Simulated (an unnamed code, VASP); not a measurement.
# One calculation of CdSe, two programs

The input POSCAR:

```
CdSe
1.0
    0.0000000000      2.9202404386      2.9202404386
    2.9202404386      0.0000000000      2.9202404386
    2.9202404386      2.9202404386      0.0000000000
Cd Se
1 1
Direct
    0.0000000000      0.0000000000      0.0000000000
    0.7500000000      0.7500000000      0.7500000000
```

The input INCAR.step1:

```
SYSTEM = CdSe
ALGO = Normal
EDIFF = 1E-5
ENCUT = 400
GGA = PE
GGA_COMPAT = .False.
ISIF = 2
ISMEAR = 0
LASPH = .True.
LCHARG = .False.
LREAL = .False.
LWAVE = .True.
NBANDS = 16
NELM = 120
PREC = Accurate
SIGMA = 0.01
```

File INCAR.step2:

```
SYSTEM = CdSe
ALGO = Normal
EDIFF = 1E-6
ENCUT = 400
GGA = PE
GGA_COMPAT = .False.
HFSCREEN = 0.2079
ISIF = 2
ISMEAR = 0
ISTART = 1
LASPH = .True.
LCHARG = .False.
LHFCALC = .True.
LREAL = .False.
LWAVE = .False.
NBANDS = 16
NELM = 120
PREC = Accurate
PRECFOCK = Normal
SIGMA = 0.01
```

Contents of KPOINTS:

```
k-points
0
Gamma
  6 6 6
  0 0 0
```

Input for the unnamed code:

```yaml
crystal:
  lattice:
    - [0.0, 2.9202404386, 2.9202404386]
    - [2.9202404386, 0.0, 2.9202404386]
    - [2.9202404386, 2.9202404386, 0.0]
  atoms:
    - { symbol: Cd, position: [0.0, 0.0, 0.0] }
    - { symbol: Se, position: [0.75, 0.75, 0.75] }
kpoints:
  mp_grid: { grid: [6, 6, 6] }
  band_path:
    path:
      - [0.0, 0.0, 0.0]
      - [-0.5, -0.5, 0.0]
      - [-0.375, -0.375, 0.25]
      - [-0.375, 0.0, 0.375]
      - [0.0, 0.0, 0.5]
      - [-0.5, -0.25, 0.25]
    npoints: 1
hamiltonian:
  xc: hse06
scf:
  occupations: { method: fixed }
  n_extra_bands: 4
output:
  forces: true
  stress: true
  eigenvalues: true
```

Change from the starting cell: hydrostatic strain -4.8%.

Alike in both runs: task single point; functional HSE06; k mesh 6 × 6 × 6; no spin polarisation.

|  | VASP | unnamed code |
| --- | --- | --- |
| version | VASP 6.6.1 | unnamed code |
| potentials or method | VASP PAW PBE potentials, release 64 (Cd, Se) | plane waves, PAW |
| plane-wave cutoff (eV) | 400 | 420 |
| occupations | gaussian, width 0.01 eV | fixed |
| valence electrons in the cell | 18 | 36 |

|  | VASP | unnamed code | unnamed code less VASP |
| --- | --- | --- | --- |
| gap on the k mesh at the Fermi level (eV) | 1.84 | 1.83 | -0.010 |
| pressure (GPa) | 10.7 | 10.8 | +0.14 |

VASP's potentials hold 18 valence electrons a cell and the unnamed code's 36, so a difference there can come from the potentials and not from the codes. The unnamed code's warnings: stress exchange threshold loose, stress scf threshold loose.

Run times:

|  | unnamed code | VASP |
| --- | --- | --- |
| wall time | 42 s | not given |
| run on | 4 threads | 1 core |
| processor | Arm Neoverse V1 | AMD EPYC 9R45 (Zen 5) |
| launch command | `dft run input.yaml --threads 4 --pin off --max-ram 4608MiB --backend cpu --events-out ev --progress --plain --runs-dir out` | `mpirun -np 1 vasp_std > vasp.out` |

Each run was timed once on a host shared with other jobs, which can slow it. A run may also have computed things that aren't shown. The unnamed code was a development build.
